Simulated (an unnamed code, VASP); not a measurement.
## Li3ZrN2: VASP beside the unnamed code

```
Li Zr N
1.0
    -2.19142    2.19142    3.93864
     2.19142   -2.19142    3.93864
     2.19142    2.19142   -3.93864
Li Zr N
3 1 2
Cartesian
  0.0000 0.0000 0.0000
  2.1914 0.0000 1.9693
  0.0000 2.1914 1.9693
  0.0000 0.0000 3.9386
  0.0000 0.0000 1.8972
  0.0000 0.0000 5.9800
```

Alike in both runs: functional PBE; k mesh 12 × 12 × 12; occupations gaussian, width 0.1 eV; no spin polarisation.

The unnamed code relaxed the structure, and its values are those at the end. VASP's run is a single point on that final structure, the one shown.

|  | VASP | unnamed code |
| --- | --- | --- |
| version | VASP 6.6.1 | unnamed code |
| potentials or method | VASP PAW PBE potentials, release 64 (Li_sv, Zr_sv, N) | scalar-relativistic, plane waves, PAW |
| plane-wave cutoff (eV) | 520 | 420 |
| valence electrons in the cell | 31 | 31 |

The unnamed code gave:

```
gap on the k mesh at the Fermi level (eV) : none
rms of the force components (eV/Å)        : 0.000
```

Problem. Estimate VASP's values.

Solution. gap on the k mesh at the Fermi level (eV): none; rms of the force components (eV/Å): 0.005.

A gap of «none» marks a metal or a gap that the smearing closes. With one functional, cell and mesh, what is left measures potentials, basis and numerics.

Noted on VASP's run: the cutoff is under 1.25 times that of the potentials, so the pressure is a little rough.

Cost of the runs:

- unnamed code: 204 s of wall time on 1 thread of an Intel Xeon at 2.5 GHz (Skylake/Cascade Lake), started by `dft run input.yaml --threads 1 --pin off --max-ram 2560MiB --backend cpu --events-out ev --progress --plain --runs-dir out`.

Each time is that of a single run on a shared host, so it is rough. The unnamed code's time covers its whole relaxation, of 6 steps. The unnamed code was a development build.
